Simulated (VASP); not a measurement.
A run of VASP 6.6.1 is set up as follows.

The input INCAR:

```
PREC = Accurate
ENCUT = 750
EDIFF = 1E-7
ISMEAR = 0
SIGMA = 0.15
LREAL = F
LASPH = T
NELM = 120
ALGO = Normal
ISIF = 3
LWAVE = F
LCHARG = F
GGA = PE
IBRION = 2
NSW = 36
EDIFFG = -0.08
GGA_COMPAT = F
NELMIN = 4
```

The input KPOINTS:

```
regular mesh
0
Gamma
  3 3 3
```

POSCAR

```
Li3ZrN2
1.0
    2.3022342300     -3.8204168400      0.0000000000
    2.3022342300      3.8204168400      0.0000000000
    0.0000000000      0.0000000000      3.6812358700
Li Zr N
3 1 2
Direct
    0.1665857500      0.8334142500      0.0000000000
    0.8334142500      0.1665857500      0.0000000000
    0.0000000000      0.0000000000      0.5000000000
    0.5000000000      0.5000000000      0.0000000000
    0.0000000000      0.5000000000      0.5000000000
    0.5000000000      0.0000000000      0.5000000000
```

Potentials or basis: VASP PAW PBE potentials, release 64 (Li_sv, Zr_sv, N).

Launch:

```sh
$ cat potpaw_PBE.64/Li_sv/POTCAR potpaw_PBE.64/Zr_sv/POTCAR potpaw_PBE.64/N/POTCAR > POTCAR
$ mpirun -np 1 vasp_std > vasp.out
```

**Question.** Predict the relaxed cell.

**Answer.** a = 4.404 Å, b = 4.404 Å, c = 3.050 Å, α = 90.00°, β = 90.00°, γ = 109.78°.

**Question.** Predict the relaxed volume.

**Answer.** 9.28 Å³/atom.

**Question.** Predict the space group after relaxing (to 0.1 Å).

**Answer.** Cmmm (No. 65).

**Question.** Estimate the band gap on the k mesh.

**Answer.** Zero (an odd number of electrons rules out a gap without spin polarisation).

Forces in eV/Å, atoms in the order of the input:
```
Li   0.000 -0.011  0.000
Li   0.000  0.011  0.000
Li   0.000  0.000  0.000
Zr   0.000  0.000  0.000
N    0.000  0.000  0.000
N    0.000  0.000  0.000
```

Caveat: the k points lie up to 0.69 Å⁻¹ apart in the final cell, too coarse for converged energies and pressures of a metal; a cell axis changed by over 15 % at a fixed basis, so the end point is rough.

Time and hardware: the PBE cell relaxation behind this (6 atoms in its input) needed 2.9 min on one MPI rank of Intel Xeon 8481C. The host was shared with other jobs.
